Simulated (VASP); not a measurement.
A run of VASP 6.6.1 is set up as follows.

Contents of POSCAR:

```
MgO
1.0
    0.0000000000      2.1085000000      2.1085000000
    2.1085000000      0.0000000000      2.1085000000
    2.1085000000      2.1085000000      0.0000000000
Mg O
1 1
Direct
    0.0000000000      0.0000000000      0.0000000000
    0.5000000000      0.5000000000      0.5000000000
```

File INCAR.step1:

```
PREC = Accurate
ENCUT = 660
ISMEAR = 0
SIGMA = 0.1
LREAL = False
LASPH = True
NELM = 120
NBANDS = 11
GGA = PE
ALGO = Normal
EDIFF = 1E-5
LWAVE = True
LCHARG = False
GGA_COMPAT = False
```

Contents of INCAR.step2:

```
PREC = Accurate
ENCUT = 660
EDIFF = 1E-6
ISMEAR = 0
SIGMA = 0.1
LREAL = False
LASPH = True
NELM = 120
ALGO = Normal
ISIF = 2
LWAVE = False
LCHARG = False
METAGGA = R2SCAN
LMIXTAU = True
LUSE_VDW = True
IVDW_NL = 2
BPARAM = 11.95
CPARAM = 0.0093
NBANDS = 11
ISTART = 1
GGA_COMPAT = False
```

Contents of KPOINTS:

```
Automatic mesh
0
Gamma
  8 8 8
```

Potentials or basis: VASP PAW PBE potentials, release 64 (Mg, O).

The run is started by

```console
$ cat potpaw_PBE.64/Mg/POTCAR potpaw_PBE.64/O/POTCAR > POTCAR
$ cp INCAR.step1 INCAR
$ mpirun -np 1 vasp_std > vasp.out
$ cp INCAR.step2 INCAR
$ mpirun -np 1 vasp_std > vasp.out
```

(1) Estimate the pressure.

(2) What does it give for the band gap on the k mesh?

Answers

(1) -3.9 GPa.

(2) 5.53 eV.

Caveat: the cell stands under tension; the PAW data sets were made with another functional, which shifts forces and pressure a little.

Time and hardware: the VASP run behind this (2 atoms in its input) took 1.7 min of wall time on one MPI rank of Intel Xeon 8481C. The host was shared with other jobs, which can slow a run.
